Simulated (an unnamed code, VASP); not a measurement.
# SnO in VASP and in the unnamed code

```
Sn O
1.0
     3.77039    0.00000    0.00000
     0.00000    3.77039    0.00000
     0.00000    0.00000    4.56337
Sn O
2 2
Cartesian
  0.0000 1.8852 1.1557
  1.8852 0.0000 3.4077
  -0.0707 -0.0707 0.0000
  1.8852 1.8852 0.0000
```

Alike in both runs: task single point; functional PBEsol; dispersion D3(BJ); k mesh 12 × 12 × 10; occupations gaussian, width 0.15 eV; no spin polarisation.

|  | VASP | unnamed code |
| --- | --- | --- |
| version | VASP 6.6.1 | unnamed code |
| potentials or method | VASP PAW PBE potentials, release 64 (Sn_d, O) | scalar-relativistic, plane waves, PAW |
| plane-wave cutoff (eV) | 600 | 420 |
| valence electrons in the cell | 40 | 40 |

```csv
,VASP,unnamed code,unnamed code less VASP
gap on the k mesh at the Fermi level (eV),none,none,-
pressure (GPa),0.5,0.3,-0.21
"traceless stress, the component that is largest in VASP (GPa)",-0.75,-0.71,+0.037
rms of the force components (eV/Å),0.312,0.304,-0.0080
```

VASP's potentials were made for PBE, not for PBEsol. Atom by atom the forces differ by 0.035 eV/Å (rms over components). A gap of «none» marks a metal or a gap that the smearing closes.

Cost of the runs:

|  | VASP | unnamed code |
| --- | --- | --- |
| wall time | not given | 26 s |
| run on | 1 core | 1 thread |
| processor | Intel Xeon 6975P-C (Granite Rapids) | Intel Xeon 6975P-C (Granite Rapids) |
| launch command | `mpirun -np 1 vasp_std > vasp.out` | `dft run input.yaml --threads 1 --pin off --max-ram 2560MiB --backend cpu --events-out ev --progress --plain --runs-dir out` |

Each time is that of a single run on a host shared with other jobs, which can slow it. A run may also have computed things that aren't shown. The unnamed code was a development build. These times show the scale of the cost.
